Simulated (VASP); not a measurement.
Runs of VASP 6.6.1 on AlIn3N4. The typed cell holds 8 atoms: a = 3.537 Å, b = 3.537 Å, c = 10.729 Å, α = 90.00°, β = 90.00°, γ = 120.00°. 

```tsv
level	k mesh	smearing	gap on the mesh (eV)	pressure (GPa)	largest force (eV/Å)
PBEsol+D4	4 × 4 × 1	fermi-dirac 0.05 eV	0.25	-2.4	3.43
PBEsol	4 × 4 × 1	gaussian 0.01 eV	(a)	-0.5	3.44
PBEsol	1 × 1 × 1, shifted	fermi-dirac 0.05 eV	3.56	(b)	3.69
PBEsol	1 × 1 × 2	fermi-dirac 0.05 eV	0.06	27.2	4.00
PBEsol	4 × 4 × 1	fermi-dirac 0.05 eV	0.25	-0.5	3.44
```

Alike in all rows: task single point; potentials or basis VASP PAW PBE potentials, release 64 (Al, In_d, N); no spin polarisation; cell as given; cutoff (eV) 520.

Question: Estimate the missing entries.

Answer: (a) 0.24; (b) -6.8.

Caveats: all runs use coarse meshes; the PAW data sets were made with another functional, which shifts forces and pressure a little; spin-orbit coupling is left out, which moves the levels of the heavy elements; semilocal functionals underestimate gaps, and a narrow one can read as zero (at least some runs); a shifted mesh leaves out Γ, where band edges can lie (at least some runs); the smearing spreads over this small gap (at least some runs).

A k mesh can miss the band edges, and the runs leave out spin-orbit coupling on In.

Wall times with 8 atoms in the input: PBEsol single point (4 runs), 40 s to 1.9 min each; PBEsol+D4 single point, 1.9 min. They ran on one MPI rank of Intel Xeon 8259CL. Launch command: `mpirun -np 1 vasp_std > vasp.out`. The times give a sense of scale, and aren't a controlled comparison. The hosts were shared, so the times are rough.
